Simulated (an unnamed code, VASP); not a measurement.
# SiO2 in VASP and in the unnamed code

Contents of POSCAR:

```
SiO2
1.0
   -2.1828266148      2.1828266148      3.6801706085
    2.1828266148     -2.1828266148      3.6801706085
    2.1828266148      2.1828266148     -3.6801706085
Si O
2 4
Direct
    0.0000000000      0.0000000000      0.0000000000
    0.7500000000      0.2500000000      0.5000000000
    0.3750000000      0.2950273391      0.4200273391
    1.0450273391      0.6250000000      0.9200273391
    0.7049726609      0.1250000000      0.0799726609
    0.8750000000     -0.0450273391      0.5799726609
```

Contents of INCAR.step1:

```
SYSTEM = SiO2
  PREC = Accurate
  ENCUT = 520
  ISMEAR = 0
  SIGMA = 0.02
  LREAL = .FALSE.
  LASPH = .TRUE.
  NELM = 100
  NBANDS = 25
  GGA = PE
  ALGO = Normal
  EDIFF = 1E-4
  LWAVE = .TRUE.
  LCHARG = .FALSE.
```

Contents of INCAR.step2:

```
SYSTEM = SiO2
  PREC = Accurate
  ENCUT = 520
  EDIFF = 1E-6
  ISMEAR = 0
  SIGMA = 0.02
  LREAL = .FALSE.
  LASPH = .TRUE.
  NELM = 100
  ALGO = Normal
  ISIF = 2
  LWAVE = .FALSE.
  LCHARG = .FALSE.
  METAGGA = R2SCAN
  LMIXTAU = .TRUE.
  NBANDS = 25
  ISTART = 1
```

The input KPOINTS:

```
Automatic mesh
0
G
  8 8 8
  0 0 0
```

Input for the unnamed code:

```yaml
crystal:
  lattice:
    - [-2.1828266148, 2.1828266148, 3.6801706085]
    - [2.1828266148, -2.1828266148, 3.6801706085]
    - [2.1828266148, 2.1828266148, -3.6801706085]
  atoms:
    - { symbol: Si, position: [0.0, 0.0, 0.0] }
    - { symbol: Si, position: [0.75, 0.25, 0.5] }
    - { symbol: O, position: [0.375, 0.2950273391, 0.4200273391] }
    - { symbol: O, position: [1.0450273391, 0.625, 0.9200273391] }
    - { symbol: O, position: [0.7049726609, 0.125, 0.0799726609] }
    - { symbol: O, position: [0.875, -0.0450273391, 0.5799726609] }
basis:
  ecutwfc: 500
kpoints:
  mp_grid: { grid: [8, 8, 8] }
  band_path: { path: [VBM, CBM], npoints: 2 }
hamiltonian:
  xc: r2scan
scf:
  occupations: { method: gaussian, width: 0.02 }
output:
  forces: true
  stress: true
  eigenvalues: true
checkpoint:
  read: start.run
  write: ck
  compress: false
  write_wavefunctions: false
  write_every: 100000
```

Alike in both runs: task single point; functional r2SCAN; k mesh 8 × 8 × 8; occupations gaussian, width 0.02 eV; no spin polarisation.

|  | VASP | unnamed code |
| --- | --- | --- |
| version | VASP 6.6.1 | unnamed code |
| potentials or method | VASP PAW PBE potentials, release 64 (Si, O) | scalar-relativistic, plane waves, PAW |
| plane-wave cutoff (eV) | 520 | 500 |
| valence electrons in the cell | 32 | 32 |

VASP gave:

```
gap on the k mesh at the Fermi level (eV)                     : 7.27
least direct gap on the mesh (eV)                             : 7.47
pressure (GPa)                                                : 8.5
traceless stress, the component that is largest in VASP (GPa) : 0.12
rms of the force components (eV/Å)                            : 0.010
```

Task: Which values does the unnamed code return?

Result: gap on the k mesh at the Fermi level (eV): 7.26; least direct gap on the mesh (eV): 7.47; pressure (GPa): 8.0; traceless stress, the component that is largest in VASP (GPa): 0.01; rms of the force components (eV/Å): 0.000.

VASP's potentials were made for PBE, not for r2SCAN. Atom by atom the forces differ by 0.010 eV/Å (rms over components).

How long it took:

|  | VASP | unnamed code |
| --- | --- | --- |
| wall time | not given | 25 s |
| run on | 1 core | 1 thread |
| processor | Intel Xeon 6975P-C (Granite Rapids) | Intel Xeon Platinum 8375C (Ice Lake) |
| launch command | `mpirun -np 1 vasp_std > vasp.out` | `dft run input.yaml --threads 1 --pin off --max-ram 2560MiB --backend cpu --events-out ev --progress --plain --runs-dir out` |

Each time is that of a single run on a shared host, so it is rough. A time includes anything else that the run computed. The unnamed code was a development build.
